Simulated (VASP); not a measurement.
Here is a VASP 6.6.1 calculation.

File INCAR:

```
PREC     = Accurate       # precision mode
ENCUT    = 600            # plane-wave cutoff, eV
EDIFF    = 1E-6           # SCF threshold, eV
ISMEAR   = 0              # smearing method
SIGMA    = 0.2            # smearing width, eV
LREAL    = F              # projectors in reciprocal space
LASPH    = T              # aspherical terms in the spheres
NELM     = 200            # most SCF steps
ALGO     = Normal         # electronic algorithm
ISIF     = 2              # what is computed and relaxed
LWAVE    = F              # write WAVECAR
LCHARG   = F              # write CHGCAR
GGA      = PE             # functional
NBANDS   = 38             # bands
GGA_COMPAT= F            
LMAXMIX  = 6              # l up to which the mixer works
```

Contents of KPOINTS:

```
Automatic mesh
0
Gamma
  5 5 2
```

POSCAR

```
LaSc3F2
1.0
    3.3837937996      0.0000000000      0.0000000000
   -1.6918968998      2.9304513916      0.0000000000
    0.0000000000      0.0000000000     11.5779247806
La Sc F
1 3 2
Direct
    0.0000000000      0.0000000000      0.0000000000
    0.6666666667      0.3333333333      0.2835429379
    0.3333333333      0.6666666667      0.7164570621
    0.0000000000      0.0000000000      0.5000000000
    0.3333333333      0.6666666667      0.1572220168
    0.6666666667      0.3333333333      0.8427779832
```

Potentials or basis: VASP PAW PBE potentials, release 64 (La, Sc_sv, F).

Launch:

```bash
$ cat potpaw_PBE.64/La/POTCAR potpaw_PBE.64/Sc_sv/POTCAR potpaw_PBE.64/F/POTCAR > POTCAR
$ mpirun -np 1 vasp_std > vasp.out
```

Problem. Estimate the band gap on the k mesh.

Solution. Zero (bands 29 and 30 overlap by 0.24 eV).

Problem. What does it give for the largest force?

Solution. 0.028 eV/Å.

Problem. Predict the pressure.

Solution. 0.3 GPa.

Stress tensor (GPa, compression positive):
```
0.17 0.00 0.00
0.00 0.17 0.00
0.00 0.00 0.47
```

Caveat: the k points lie up to 0.43 Å⁻¹ apart; spin-orbit coupling is left out, which moves the levels of the heavy elements.

The PBE single point behind this (6 atoms in its input) took 74 s (wall time) on one MPI rank of Intel Xeon 8481C. The host was shared, so the time is rough.
